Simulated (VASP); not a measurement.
# Si2SnB3 (P3m1) in VASP: notebook

Si2SnB3 is run at these levels: PBE; tasks: relaxation of cell and atoms, single point.

All numbers are computed with VASP 6.6.1; they aren't measurements. Logs are shortened: lines on timing, memory, paths and dates and some standing lists are left out, and cuts for length are marked.

## (1) The cell of the first run

The structure is trigonal, space group P3m1 (No. 156). Conventional cell: a = 3.954 Å, b = 3.954 Å, c = 6.413 Å, α = 90.00°, β = 90.00°, γ = 120.00°. Within 3.5 Å of Si (site symmetry 3m) lie 3 Sn at 2.58 Å and 9 B at 2.67 to 3.09 Å and 2 Si at 2.97 to 3.45 Å. Si (site symmetry 3m) has 9 B at 2.66 to 3.08 Å and 3 Sn at 2.88 Å and 2 Si at 2.97 to 3.45 Å within 3.5 Å. Sn (site symmetry 3m) has 4 B at 2.31 to 2.58 Å and 6 Si at 2.58 to 2.88 Å within 3.1 Å. B (site symmetry 3m) has 3 Sn at 2.31 Å and 6 Si at 2.68 to 2.76 Å and 1 B at 2.78 Å within 3.1 Å. Within 3.2 Å of B (site symmetry 3m) lie 4 B at 2.39 to 2.78 Å and 6 Si at 2.66 to 3.09 Å. B (site symmetry 3m) has 3 B at 2.39 Å and 1 Sn at 2.58 Å and 6 Si at 2.67 to 3.08 Å within 3.2 Å.

The cell was generated, and may not be a known phase.

## (2) Relaxation of cell and atoms, PBE

INCAR

```
PREC = Accurate
ENCUT = 600
EDIFF = 1E-6
ISMEAR = 0
SIGMA = 0.2
LREAL = False
LASPH = True
NELM = 80
ALGO = Normal
ISIF = 3
LWAVE = False
LCHARG = False
GGA = PE
IBRION = 2
NSW = 36
EDIFFG = -0.08
```

KPOINTS

```
regular mesh
0
Gamma
  5 5 3
```

POSCAR

```
Si2SnB3
1.0
    3.9543023800      0.0000000000      0.0000000000
   -1.9771511900      3.4245263200      0.0000000000
    0.0000000000      0.0000000000      6.4130510700
Si Sn B
2 1 3
Direct
    0.6666666700      0.3333333300      0.7257210000
    0.6666666700      0.3333333300      0.2633210100
    0.3333333300      0.6666666700      0.5377500100
    0.0000000000      0.0000000000      0.4833619900
    0.0000000000      0.0000000000      0.0493980000
    0.3333333300      0.6666666700      0.9404490000
```

Potentials or basis: VASP PAW PBE potentials, release 64 (Si, Sn_d, B).

Launch:

```
> cat potpaw_PBE.64/Si/POTCAR potpaw_PBE.64/Sn_d/POTCAR potpaw_PBE.64/B/POTCAR > POTCAR
> mpirun -np 1 vasp_std > vasp.out
```

OUTCAR:

```text
PREC = Accurate
   ENCUT = 600
   EDIFF = 1E-6
   ISMEAR = 0
   LREAL = False
   LASPH = True
   NELM = 80
   ISIF = 3
   GGA = PE
   IBRION = 2
   NSW = 36
   EDIFFG = -0.08

 ion  position               nearest neighbor table
   1  0.667  0.333  0.726-   3 2.58   3 2.58   3 2.58   2 2.97
   2  0.667  0.333  0.263-   3 2.88   3 2.88   3 2.88   1 2.97
   3  0.333  0.667  0.538-   4 2.31   4 2.31   4 2.31   1 2.58   1 2.58   1 2.58   6 2.58   2 2.88
                             2 2.88   2 2.88
   4  0.000  0.000  0.483-   3 2.31   3 2.31   3 2.31
   5  0.000  0.000  0.049-
   6  0.333  0.667  0.940-   3 2.58

  LATTYP: Found a hexagonal cell.
 ALAT       =     3.9543023800
 C/A-ratio  =     1.6217907620

  Lattice vectors:

 A1 = (   3.9543023800,   0.0000000000,   0.0000000000)
 A2 = (  -1.9771511900,   3.4245263200,   0.0000000000)
 A3 = (   0.0000000000,   0.0000000000,   6.4130510700)

Analysis of symmetry for initial positions (statically):
=====================================================================
 Subroutine PRICEL returns:
 Original cell was already a primitive cell.

 Routine SETGRP: Setting up the symmetry group for a
 hexagonal supercell.

 Subroutine GETGRP returns: Found  6 space group operations
 (whereof  6 operations were pure point group operations)
 out of a pool of 24 trial point group operations.

The static configuration has the point symmetry C_3v.

Analysis of symmetry for dynamics (positions and initial velocities):
=====================================================================
 Subroutine PRICEL returns:
 Original cell was already a primitive cell.

 Routine SETGRP: Setting up the symmetry group for a
 hexagonal supercell.

 Subroutine GETGRP returns: Found  6 space group operations
 (whereof  6 operations were pure point group operations)
 out of a pool of 24 trial point group operations.

The dynamic configuration has the point symmetry C_3v.

 Subroutine INISYM returns: Found  6 space group operations
 (whereof  6 operations are pure point group operations),
 and found     1 'primitive' translations

----------------------------------------------------------------------------------------

                                     Primitive cell

  volume of cell :      86.8431

  direct lattice vectors                    reciprocal lattice vectors
     3.954302380  0.000000000  0.000000000     0.252889108  0.146005594  0.000000000
    -1.977151190  3.424526320  0.000000000     0.000000000  0.292011188  0.000000000
     0.000000000  0.000000000  6.413051070     0.000000000  0.000000000  0.155932019

  length of vectors
     3.954302380  3.954302384  6.413051070     0.292011189  0.292011188  0.155932019

  position of ions in fractional coordinates (direct lattice)
     0.666666670  0.333333330  0.725721000
     0.666666670  0.333333330  0.263321010
     0.333333330  0.666666670  0.537750010
     0.000000000  0.000000000  0.483361990
     0.000000000  0.000000000  0.049398000
     0.333333330  0.666666670  0.940449000

  ion indices of the primitive-cell ions
   primitive index   ion index
                 1           1
                 2           2
                 3           3
                 4           4
                 5           5
                 6           6

----------------------------------------------------------------------------------------

 KPOINTS: regular mesh

Automatic generation of k-mesh.
 Grid dimensions read from file:
 generate k-points for:    5    5    3

 Generating k-lattice:

  Cartesian coordinates                     Fractional coordinates (reciprocal lattice)
     0.050577822  0.029201119  0.000000000     0.200000000 -0.000000000  0.000000000
     0.000000000  0.058402238  0.000000000     0.000000000  0.200000000  0.000000000
     0.000000000  0.000000000  0.051977340     0.000000000  0.000000000  0.333333333

  Length of vectors
     0.058402238  0.058402238  0.051977340

  Shift w.r.t. Gamma in fractional coordinates (k-lattice)
     0.000000000  0.000000000  0.000000000

 Subroutine IBZKPT returns following result:
 ===========================================

 Found     12 irreducible k-points:

 Following reciprocal coordinates:
            Coordinates               Weight
  0.000000  0.000000  0.000000      1.000000
  0.200000  0.000000  0.000000      6.000000
  0.400000  0.000000  0.000000      6.000000
  0.200000  0.200000  0.000000      6.000000
  0.400000  0.200000  0.000000      6.000000
  0.000000  0.000000  0.333333      2.000000
  0.200000  0.000000  0.333333      6.000000
  0.000000  0.200000  0.333333      6.000000
  0.400000  0.000000  0.333333      6.000000
  0.000000  0.400000  0.333333      6.000000
  0.200000  0.200000  0.333333     12.000000
  0.400000  0.200000  0.333333     12.000000
   k-points           NKPTS =     12   k-points in BZ     NKDIM =     12   number of bands    NBANDS=     19
   number of dos      NEDOS =    301   number of ions     NIONS =      6
   total plane-waves  NPLWV =  55296
   dimension x,y,z NGX =    32 NGY =   32 NGZ =   54
   dimension x,y,z NGXF=    64 NGYF=   64 NGZF=  108
   ions per type =               2   1   3
   NGX,Y,Z   is equivalent  to a cutoff of  13.45, 13.45, 14.00 a.u.
   NGXF,Y,Z  is equivalent  to a cutoff of  26.91, 26.91, 28.00 a.u.
 SYSTEM =  unknown system
   PREC   = accura    normal or accurate (medium, high low for compatibility)
   ISTART =      0    job   : 0-new  1-cont  2-samecut
   ICHARG =      2    charge: 1-file 2-atom 10-const
   ISPIN  =      1    spin polarized calculation?
   LNONCOLLINEAR =      F non collinear calculations
   LSORBIT =      F    spin-orbit coupling
   LASPH  =      T    aspherical Exc in radial PAW
   ENCUT  =  600.0 eV  44.10 Ry    6.64 a.u.   7.90  7.90 12.81*2*pi/ulx,y,z
   NELM   =     80;   NELMIN=  2; NELMDL= -5     # of ELM steps
   EDIFF  = 0.1E-05   stopping-criterion for ELM
   LREAL  =      F    real-space projection
   EDIFFG = -.8E-01   stopping-criterion for IOM
   NSW    =     36    number of steps for IOM
   IBRION =      2    ionic relax: 0-MD 1-quasi-New 2-CG
   NFREE  =      1    steps in history (QN), initial steepest desc. (CG)
   ISIF   =      3    stress and relaxation
   ISYM   =      2    0-nonsym 1-usesym 2-fastsym
   POTIM  = 0.5000    time-step for ionic-motion
   TEBEG  =    0.0;   TEEND  =   0.0 temperature during run
   PSTRESS=    0.0 pullay stress
   NELECT =      31.0000    total number of electrons
   NUPDOWN=      -1.0000    fix difference up-down
   EMIN   =  10.00;   EMAX   =-10.00  energy-range for DOS
   EFERMI =   0.00;   METHOD = LEGACY
   ISMEAR =     0;   SIGMA  =   0.20  broadening in eV -4-tet -1-fermi 0-gaus
   EFERMI_NEDOS =   21; number of points for ismear=-14 and -15
   IALGO  =     38    algorithm
   IMIX   =      4    mixing-type and parameters
     AMIX     =   0.40;   BMIX     =  1.00
     AMIX_MAG =   1.60;   BMIX_MAG =  1.00
  volume/ion in A,a.u.               =      14.47        97.67
  Fermi-wavevector in a.u.,A,eV,Ry     =   1.161316  2.194569 18.349560  1.348655
  Thomas-Fermi vector in A             =   2.297889
   LORBIT       =      0    0 simple, 1 ext, 2 COOP (PROOUT), +10 PAW based schemes
   GGA     = PE    functional components
   LHFCALC =     F    Hartree Fock is set to
   AEXX    =    0.0000 exact exchange contribution
   IVDW    =     0    specifies the selected vdW correction
   LEPSILON=     F    determine dielectric tensor
   LRPA    =     F    only Hartree local field effects (RPA)
 conjugate gradient relaxation of ions
 non-spin polarized calculation
 Gauss-broadening in eV      SIGMA  =   0.20
  energy-cutoff  :      600.00
  volume of cell :       86.84
 maximum number of plane-waves:      2912
 NGX is ok and might be reduce to    32

--------------------------------------- Ionic step        1  -------------------------------------------

 number of electron      31.0000000 magnetization

 Free energy of the ion-electron system (eV)
  ---------------------------------------------------
  ext. energy  EPLUGINS =         0.00000000
  ---------------------------------------------------
  free energy    TOTEN  =       -24.52777078 eV

  energy without entropy =      -24.46282061  energy(sigma->0) =      -24.49529569

------------------------ aborting loop because EDIFF is reached ----------------------------------------

  FORCE on cell =-STRESS in cart. coord.  units (eV):
  Direction    XX          YY          ZZ          XY          YZ          ZX
  --------------------------------------------------------------------------------------
  -------------------------------------------------------------------------------------
  Total       -1.8565185     -1.8565186      1.4355480      0.0000000      0.0000000      0.0000000
  in kB      -34.2511211    -34.2511212     26.4845873      0.0000000      0.0000000      0.0000000
  external PRESSURE =     -14.0058850 kB  Pullay stress =       0.0000000 kB
[... 101 lines left out ...]
  FREE ENERGIE OF THE ION-ELECTRON SYSTEM (eV)
  ---------------------------------------------------
  free  energy   TOTEN  =       -27.5175199213 eV

  energy  without entropy=      -27.4706007988  energy(sigma->0) =      -27.49406036

[... ionic steps 4 to 26 ...]

--------------------------------------- Ionic step       27  -------------------------------------------

 number of electron      31.0000008 magnetization

------------------------ aborting loop because EDIFF is reached ----------------------------------------

  FORCE on cell =-STRESS in cart. coord.  units (eV):
  Direction    XX          YY          ZZ          XY          YZ          ZX
  --------------------------------------------------------------------------------------
  -------------------------------------------------------------------------------------
  Total        0.4117731      0.4117731      0.0410007      0.0000000      0.0000000      0.0000000
  in kB        8.2268730      8.2268730      0.8191578      0.0000000      0.0000000      0.0000000
  external PRESSURE =       5.7576346 kB  Pullay stress =       0.0000000 kB
[... 65 lines left out ...]
  energy  without entropy=      -31.6581472056  energy(sigma->0) =      -31.67223001

--------------------------------------- Ionic step       29  -------------------------------------------

 number of electron      31.0000015 magnetization

 Free energy of the ion-electron system (eV)
  ---------------------------------------------------
  ext. energy  EPLUGINS =         0.00000000
  ---------------------------------------------------
  free energy    TOTEN  =       -31.68980346 eV

  energy without entropy =      -31.66190403  energy(sigma->0) =      -31.67585375

 E-fermi :   7.7438     XC(G=0): -10.9044

 val. band max:        7.6297926216   @ k =   0.4000   0.2000   0.3333
 cond. band min:       7.9363612706   @ k =   0.4000   0.2000   0.0000
 fundamental gap:      0.3065686490
 Fermi energy:         7.7437988951

 k-point     1 :       0.0000    0.0000    0.0000
  band No.  band energies     occupation
      1     -13.7844      2.00000
      2     -13.7415      2.00000
      3     -13.7415      2.00000
      4     -13.6006      2.00000
      5     -13.6006      2.00000
      6      -6.4932      2.00000
[... 11 lines left out ...]
     18      10.3512      0.00000
     19      13.8174      0.00000
[... 273 lines left out ...]
  FREE ENERGIE OF THE ION-ELECTRON SYSTEM (eV)
  ---------------------------------------------------
  free  energy   TOTEN  =       -31.6898034615 eV

  energy  without entropy=      -31.6619040319  energy(sigma->0) =      -31.67585375

 reached required accuracy - stopping structural energy minimisation
```

It took 5.2 min on 1 thread of AMD EPYC 9R45 (Zen 5), shared host; peak memory 0.22 GiB.

Results:

```yaml
Free_energy: -31.6898 eV
Relaxed_volume: 13.43 Å³/atom
Relaxed_cell: a = 3.181 Å, b = 3.181 Å, c = 9.197 Å, α = 90.00°, β = 90.00°, γ = 120.00°
Space_group_after_relaxing_to_0.1_Å: P3m1 (No. 156)
Energy_gained_by_relaxing: 1193.7 meV/atom
Ionic_steps: 29
Pressure_after_relaxing: -0.4 GPa
Largest_force_after_relaxing: 0.064 eV/Å
Band_gap_on_the_k_mesh: zero (an odd number of electrons rules out a gap without spin polarisation)
```

Forces on the atoms (eV/Å):
```
Si   0.000  0.000 -0.001
Si   0.000  0.000 -0.064
Sn   0.000  0.000  0.020
B    0.000  0.000  0.041
B    0.000  0.000  0.023
B    0.000  0.000 -0.019
```

The path:
```tsv
step	energy change (eV)	largest force (eV/Å)	pressure (GPa)	volume (Å³)
1	0.0000	3.6078	-1.40	86.84
2	-1.1077	3.2132	-3.86	85.24
3	-2.9897	1.3806	0.17	80.33
4	-3.8994	1.8978	1.82	78.82
5	-4.3074	2.6334	4.53	76.97
6	-4.9030	1.7678	-4.07	80.74
7	-5.0734	1.7911	-7.09	82.88
8	-5.4752	1.3921	-11.04	86.98
9	-5.9226	1.2718	-3.52	82.91
10	-5.9349	1.3413	-1.81	82.23
11	-6.2514	1.0247	1.80	79.97
12	-6.4166	0.6675	7.67	76.68
13	-6.5966	0.7756	1.15	80.56
14	-6.6134	0.7730	-1.50	82.41
15	-6.7081	0.7615	-2.24	83.38
16	-6.7587	1.3658	-4.41	86.33
17	-6.7984	0.7940	-3.40	84.79
18	-6.9396	0.5511	-0.44	82.75
19	-7.0014	0.4888	3.90	79.91
20	-7.0716	0.4663	1.28	81.42
21	-7.0836	0.7542	-1.17	82.86
22	-7.0873	0.6764	-0.32	82.35
23	-7.1187	0.4169	-1.96	82.88
24	-7.1194	0.4310	-1.79	82.82
25	-7.1408	0.3362	0.02	81.10
26	-7.1421	0.3843	0.65	80.55
27	-7.1575	0.2095	0.58	80.19
28	-7.1585	0.2125	0.57	80.08
29	-7.1620	0.0638	-0.44	80.60
```

Final structure:
```
Si Sn B
1.0
     3.18116    0.00000    0.00000
    -1.59058    2.75496    0.00000
     0.00000    0.00000    9.19662
Si Sn B
2 1 3
Direct
  0.66667 0.33333 0.86269
  0.66667 0.33333 0.31350
  0.33333 0.66667 0.57785
  0.00000 0.00000 0.22304
  0.00000 0.00000 0.03712
  0.33333 0.66667 0.98579
```

Caveat: the k points lie up to 0.46 Å⁻¹ apart in the final cell, too coarse for converged energies and pressures of a metal; a cell axis changed by over 15 % at a fixed basis, so the end point is rough; spin-orbit coupling is left out, which moves the levels of the heavy elements; an odd number of electrons without spin polarisation forces a metal; a magnetic or distorted state may lie lower; the relaxation stopped at a loose force limit of 0.08 eV/Å, so its end isn't a converged minimum.

## (3) Relaxation of cell and atoms, PBE

This run uses another cell than the first one, of 12.95 Å³/atom.

INCAR

```
PREC = Accurate
ENCUT = 600
EDIFF = 1E-6
ISMEAR = 0
SIGMA = 0.2
LREAL = F
LASPH = T
NELM = 60
ALGO = Normal
ISIF = 3
LWAVE = F
LCHARG = F
GGA = PE
IBRION = 2
NSW = 36
EDIFFG = -0.08
```

KPOINTS

```
regular mesh
0
Gamma
  6 6 2
```

POSCAR

```
Si2SnB3
1.0
    3.3200000000      0.0000000000      0.0000000000
   -1.6600000000      2.8752043400      0.0000000000
    0.0000000000      0.0000000000      8.1400000000
Si Sn B
2 1 3
Direct
    0.3333333300      0.6666666700      0.3333000000
    0.6666666700      0.3333333300      0.6667000000
    0.0000000000      0.0000000000      0.0000000000
    0.0000000000      0.0000000000      0.2500000000
    0.6666666700      0.3333333300      0.9167000000
    0.3333333300      0.6666666700      0.5833000000
```

Potentials or basis: VASP PAW PBE potentials, release 64 (Si, Sn_d, B).

Launch:

```
> cat potpaw_PBE.64/Si/POTCAR potpaw_PBE.64/Sn_d/POTCAR potpaw_PBE.64/B/POTCAR > POTCAR
> mpirun -np 1 vasp_std > vasp.out
```

Wall time 3.4 min (1 thread of AMD EPYC 9R45 (Zen 5), shared host); peak memory 0.21 GiB.

Results (log left out):

| Property | Result |
| --- | --- |
| Free energy | -31.6192 eV |
| Relaxed volume | 14.72 Å³/atom |
| Relaxed cell | a = 3.423 Å, b = 3.423 Å, c = 8.706 Å, α = 90.00°, β = 90.00°, γ = 120.00° |
| Space group after relaxing (to 0.1 Å) | P3m1 (No. 156) |
| Energy gained by relaxing | 268.5 meV/atom |
| Ionic steps | 17 |
| Pressure after relaxing | 0.1 GPa |
| Largest force after relaxing | 0.071 eV/Å |
| Band gap on the k mesh | zero (an odd number of electrons rules out a gap without spin polarisation) |

Forces on the atoms (eV/Å):
```
Si   0.000  0.000 -0.027
Si   0.000  0.000  0.026
Sn   0.000  0.000  0.008
B    0.000  0.000  0.021
B    0.000  0.000  0.042
B    0.000  0.000 -0.071
```

The path:
```csv
step,energy change (eV),largest force (eV/Å),pressure (GPa),volume (Å³)
1,0.0000,3.4792,22.72,77.70
2,-1.0100,0.6243,-9.83,100.23
3,-1.2466,1.3020,-2.94,92.23
4,-1.2466,1.3357,-2.59,91.92
5,-1.4161,0.8652,-0.89,90.07
6,-1.4810,1.5124,1.48,88.07
7,-1.5673,0.4786,0.88,88.11
8,-1.5738,0.3990,0.76,88.11
9,-1.5895,0.2330,-0.40,88.84
10,-1.5906,0.1686,-0.76,89.10
11,-1.5963,0.1315,-0.13,88.54
12,-1.5980,0.1069,0.42,88.07
13,-1.6035,0.1455,0.34,88.12
14,-1.6071,0.2231,0.20,88.19
15,-1.6103,0.1282,-0.12,88.45
16,-1.6103,0.1296,-0.11,88.45
17,-1.6112,0.0706,0.08,88.33
```

Final structure:
```
Si Sn B
1.0
     3.42275    0.00000    0.00000
    -1.71137    2.96419    0.00000
     0.00000    0.00000    8.70618
Si Sn B
2 1 3
Direct
  0.33333 0.66667 0.34448
  0.66667 0.33333 0.64738
  0.00000 0.00000 0.01729
  0.00000 0.00000 0.27915
  0.66667 0.33333 0.87707
  0.33333 0.66667 0.58464
```

Levels at points of the mesh, in eV from the Fermi level:
```csv
k point,band 12,band 13,band 14,band 15,band 16,band 17,band 18,band 19
"(0.00, 0.00, 0.00)",0.38,0.87,0.87,1.50,2.21,2.21,4.35,5.17
"(0.50, 0.00, 0.00)",-2.11,-1.69,-1.46,-1.12,-0.45,0.27,2.16,3.33
"(0.00, 0.00, 0.50)",0.31,0.31,1.04,1.04,2.04,2.04,4.98,5.27
"(0.50, 0.00, 0.50)",-3.04,-2.68,-1.53,-0.93,0.29,0.71,3.15,3.51
```

Caveat: the k points lie up to 0.36 Å⁻¹ apart in the final cell, too coarse for converged energies and pressures of a metal; spin-orbit coupling is left out, which moves the levels of the heavy elements; an odd number of electrons without spin polarisation forces a metal; a magnetic or distorted state may lie lower; the relaxation stopped at a loose force limit of 0.08 eV/Å, so its end isn't a converged minimum.

[end of part 1 of 2]

The gap in the log of VASP goes by the Fermi energy; the results here count the filled bands.